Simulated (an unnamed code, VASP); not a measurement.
Two plane-wave programs on Al6Ni5Pt

The input POSCAR:

```
Al6Ni5Pt
1.0
    2.9201516543      0.0000000000      0.0000000000
    0.0000000000      2.9201516543      0.0000000000
    0.0000000000      0.0000000000     17.6712071574
Al Ni Pt
6 5 1
Direct
    0.0000000000      0.0000000000      0.7426762813
    0.0000000000      0.0000000000      0.9044277536
    0.0000000000      0.0000000000      0.0955722464
    0.0000000000      0.0000000000      0.2573237187
    0.0000000000      0.0000000000      0.4192175227
    0.0000000000      0.0000000000      0.5807824773
    0.5000000000      0.5000000000      0.8237363856
    0.5000000000      0.5000000000      0.1762636144
    0.5000000000      0.5000000000      0.3385930603
    0.5000000000      0.5000000000      0.5000000000
    0.5000000000      0.5000000000      0.6614069397
    0.5000000000      0.5000000000      0.0000000000
```

The input INCAR.step1:

```
SYSTEM = Al6Ni5Pt
ALGO = Normal
EDIFF = 1E-4
ENCUT = 520
GGA = PE
ISMEAR = 0
LASPH = .TRUE.
LCHARG = .FALSE.
LREAL = .FALSE.
LWAVE = .TRUE.
NBANDS = 51
NELM = 80
PREC = Accurate
SIGMA = 0.1
```

INCAR.step2

```
SYSTEM = Al6Ni5Pt
ALGO = Normal
EDIFF = 1E-6
ENCUT = 520
ISIF = 2
ISMEAR = 0
ISTART = 1
LASPH = .TRUE.
LCHARG = .FALSE.
LMIXTAU = .TRUE.
LREAL = .FALSE.
LWAVE = .FALSE.
METAGGA = R2SCAN
NBANDS = 51
NELM = 80
PREC = Accurate
SIGMA = 0.1
```

Contents of KPOINTS:

```
k-points
0
G
  12 12 4
  0 0 0
```

Input for the unnamed code:

```yaml
crystal:
  lattice:
    - [2.9201516543, 0.0, 0.0]
    - [0.0, 2.9201516543, 0.0]
    - [0.0, 0.0, 17.6712071574]
  atoms:
    - { symbol: Al, position: [0.0, 0.0, 0.7426762813] }
    - { symbol: Al, position: [0.0, 0.0, 0.9044277536] }
    - { symbol: Al, position: [0.0, 0.0, 0.0955722464] }
    - { symbol: Al, position: [0.0, 0.0, 0.2573237187] }
    - { symbol: Al, position: [0.0, 0.0, 0.4192175227] }
    - { symbol: Al, position: [0.0, 0.0, 0.5807824773] }
    - { symbol: Ni, position: [0.5, 0.5, 0.8237363856] }
    - { symbol: Ni, position: [0.5, 0.5, 0.1762636144] }
    - { symbol: Ni, position: [0.5, 0.5, 0.3385930603] }
    - { symbol: Ni, position: [0.5, 0.5, 0.5] }
    - { symbol: Ni, position: [0.5, 0.5, 0.6614069397] }
    - { symbol: Pt, position: [0.5, 0.5, 0.0] }
basis:
  ecutwfc: 500
kpoints:
  mp_grid: { grid: [12, 12, 4] }
  band_path:
    path:
      - [[0.0, 0.0, 0.0], [0.0, 0.5, 0.0], [0.5, 0.5, 0.0], [0.0, 0.0, 0.0], [0.0, 0.0, 0.5], [0.0, 0.5, 0.5], [0.5, 0.5, 0.5], [0.0, 0.0, 0.5]]
      - [[0.0, 0.5, 0.0], [0.0, 0.5, 0.5]]
      - [[0.5, 0.5, 0.0], [0.5, 0.5, 0.5]]
    npoints: 10
hamiltonian:
  xc: r2scan
scf:
  occupations: { method: gaussian, width: 0.1 }
  n_extra_bands: 30
output:
  forces: true
  stress: true
  eigenvalues: true
  populations: true
  dos: { projected: true, de: 0.02, nscf_kmesh: { grid: [15, 15, 5] } }
  bader: false
  write_density: true
  write_potential: true
  elf: true
  volumetric_format: npy
```

Alike in both runs: task single point; functional r2SCAN; k mesh 12 × 12 × 4; occupations gaussian, width 0.1 eV; no spin polarisation.

|  | VASP | unnamed code |
| --- | --- | --- |
| version | VASP 6.6.1 | unnamed code |
| potentials or method | VASP PAW PBE potentials, release 64 (Al, Ni, Pt) | scalar-relativistic, plane waves, PAW |
| plane-wave cutoff (eV) | 520 | 500 |
| valence electrons in the cell | 78 | 126 |

```csv
,VASP,unnamed code,unnamed code less VASP
gap on the k mesh at the Fermi level (eV),none,none,-
pressure (GPa),-5.2,-5.0,+0.22
"traceless stress, the component that is largest in VASP (GPa)",0.05,0.08,+0.024
rms of the force components (eV/Å),0.005,0.005,-0.0007
```

VASP's potentials were made for PBE, not for r2SCAN. Atom by atom the forces differ by 0.001 eV/Å (rms over components). A gap of «none» marks a metal or a gap that the smearing closes. VASP's potentials hold 78 valence electrons a cell and the unnamed code's 126, so a difference there can come from the potentials and not from the codes.

Neither program's run includes spin-orbit coupling.

Time and hardware:

|  | unnamed code | VASP |
| --- | --- | --- |
| wall time | 172 s | not given |
| run on | 4 threads | 1 core |
| processor | Intel Xeon at 2.5 GHz (Skylake/Cascade Lake) | virtual AMD Turin |
| launch command | `dft run input.yaml --threads 4 --pin off --max-ram 8192MiB --backend cpu --events-out ev --progress --plain --runs-dir out` | `mpirun -np 1 vasp_std > vasp.out` |

Each run was timed once on a shared host, so it is rough. A run may also have computed things that aren't shown. The unnamed code was a development build.
